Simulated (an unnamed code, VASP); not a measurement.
Ir: VASP beside the unnamed code

```
Ir
1.0
     5.43132    0.00000    0.00000
     0.00000    5.43132    0.00000
     0.00000    0.00000   26.23578
Ir
16
Direct
  0.25000 0.25000 0.30493
  0.25000 0.75000 0.30493
  0.75000 0.25000 0.30493
  0.75000 0.75000 0.30493
  0.50000 0.50000 0.37812
  0.50000 0.00000 0.37812
  0.00000 0.50000 0.37812
  0.00000 0.00000 0.37812
  0.75000 0.75000 0.45219
  0.75000 0.25000 0.45212
  0.25000 0.75000 0.45212
  0.25000 0.25000 0.45203
  0.00029 0.00029 0.52254
  0.00029 0.49971 0.52254
  0.49971 0.00029 0.52254
  0.49971 0.49971 0.52254
```

Alike in both runs: task single point; functional PBE; dispersion D3(BJ); k mesh 4 × 4 × 1; occupations gaussian, width 0.1 eV; no spin polarisation.

```csv
,VASP,unnamed code
version,VASP 6.6.1,unnamed code
potentials or method,"VASP PAW PBE potentials, release 64 (Ir)","scalar-relativistic, plane waves, PAW"
plane-wave cutoff (eV),520,420
valence electrons in the cell,144,272
```

The unnamed code gave:

```
gap on the k mesh at the Fermi level (eV) : none
rms of the force components (eV/Å)        : 0.297
```

Problem. What did VASP give for the same quantities?

Solution. gap on the k mesh at the Fermi level (eV): none; rms of the force components (eV/Å): 0.289.

Atom by atom the forces differ by 0.018 eV/Å (rms over components). A gap of «none» marks a metal or a gap that the smearing closes. VASP's potentials hold 144 valence electrons a cell and the unnamed code's 272, so a difference there can come from the potentials and not from the codes.

Spin-orbit coupling is off throughout.

How long it took:

|  | VASP | unnamed code |
| --- | --- | --- |
| wall time | not given | 10 s |
| run on | 1 core | 4 threads |
| processor | Intel Xeon 8259CL | Intel Xeon 6975P-C (Granite Rapids) |
| launch command | `mpirun -np 1 vasp_std > vasp.out` | `dft run input.yaml --threads 4 --pin off --max-ram 10240MiB --backend cpu --events-out ev --progress --plain --runs-dir out` |

Each run was timed once on a shared host, so it is rough. A run may also have computed things that aren't shown. The unnamed code was a development build.
